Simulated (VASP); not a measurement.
A run of VASP 6.6.1:

The input INCAR:

```
PREC = Accurate
ENCUT = 500
EDIFF = 1E-6
ISMEAR = 0
SIGMA = 0.1
LREAL = F
LASPH = T
NELM = 120
ALGO = Normal
ISIF = 2
LWAVE = F
LCHARG = T
GGA = CA
LELF = T
LVHAR = T
NBANDS = 19
GGA_COMPAT = F
```

File KPOINTS:

```
regular mesh
0
Gamma
  15 15 8
```

Contents of POSCAR:

```
Zr
1.0
    3.1433764730      0.0000000000      0.0000000000
   -1.5716882365      2.7222438793      0.0000000000
    0.0000000000      0.0000000000      5.0918254660
Zr
2
Direct
    0.3333333333      0.6666666667      0.2500000000
    0.6666666667      0.3333333333      0.7500000000
```

Potentials or basis: VASP PAW LDA potentials, release 64 (Zr_sv).

The run is started by

```bash
$ cat potpaw_LDA.64/Zr_sv/POTCAR > POTCAR
$ mpirun -np 1 vasp_std > vasp.out
```

Hardware: 1 thread of Intel Xeon 8481C, on a shared host.

Question: How long does it take, and how much memory?

Answer: Wall time 68 s on 1 thread of Intel Xeon 8481C, on a shared host, peak memory 0.2 GiB. Counts: scf iterations 12, k points 135.
